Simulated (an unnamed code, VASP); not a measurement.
## Ba in VASP and in the unnamed code

Contents of INCAR:

```
SYSTEM = Ba
ALGO = Fast
EDIFF = 1E-6
ENCUT = 520
GGA = PE
ISIF = 2
ISMEAR = 0
LASPH = .TRUE.
LCHARG = .FALSE.
LREAL = .FALSE.
LWAVE = .FALSE.
NBANDS = 11
NELM = 100
PREC = Accurate
SIGMA = 0.15
```

File KPOINTS:

```
k-points
0
G
  14 14 14
  0 0 0
```

Contents of POSCAR:

```
Ba
1.0
   -2.4250000000      2.4250000000      2.5000000000
    2.4250000000     -2.4250000000      2.5000000000
    2.4250000000      2.4250000000     -2.5000000000
Ba
1
Direct
    0.0000000000      0.0000000000      0.0000000000
```

Input for the unnamed code:

```yaml
crystal:
  lattice:
    - [-2.425, 2.425, 2.5]
    - [2.425, -2.425, 2.5]
    - [2.425, 2.425, -2.5]
  atoms:
    - { symbol: Ba, position: [0.0, 0.0, 0.0] }
basis:
  ecutwfc: 420
kpoints:
  mp_grid: { grid: [14, 14, 14] }
hamiltonian:
  xc: pbe
scf:
  occupations: { method: gaussian, width: 0.15 }
output:
  forces: true
  stress: true
  eigenvalues: true
```

Change from the starting cell: strain -0.030 along x and y, +0.000 along z, atoms carried along.

Alike in both runs: task single point; functional PBE; k mesh 14 × 14 × 14; occupations gaussian, width 0.15 eV; no spin polarisation.

|  | VASP | unnamed code |
| --- | --- | --- |
| version | VASP 6.6.1 | unnamed code |
| potentials or method | VASP PAW PBE potentials, release 64 (Ba_sv) | scalar-relativistic, plane waves, PAW |
| plane-wave cutoff (eV) | 520 | 420 |
| valence electrons in the cell | 10 | 10 |

The unnamed code gave:

```
gap on the k mesh at the Fermi level (eV)                     : none
pressure (GPa)                                                : 0.7
traceless stress, the component that is largest in VASP (GPa) : -0.10
```

What did VASP give for the same quantities?

gap on the k mesh at the Fermi level (eV): none; pressure (GPa): 0.8; traceless stress, the component that is largest in VASP (GPa): -0.10.

A gap of «none» marks a metal or a gap that the smearing closes. With one functional, cell and mesh, what is left measures potentials, basis and numerics.

Spin-orbit coupling is off throughout.

Run times:

- unnamed code: 8.6 s of wall time on 1 thread of a virtual AMD Turin (Zen 5), started by `dft run input.yaml --threads 1 --pin off --max-ram 2560MiB --backend cpu --events-out ev --progress --plain --runs-dir out`.

Each time is that of a single run on a shared host, so it is rough. A run may also have computed things that aren't shown. The unnamed code was a development build.
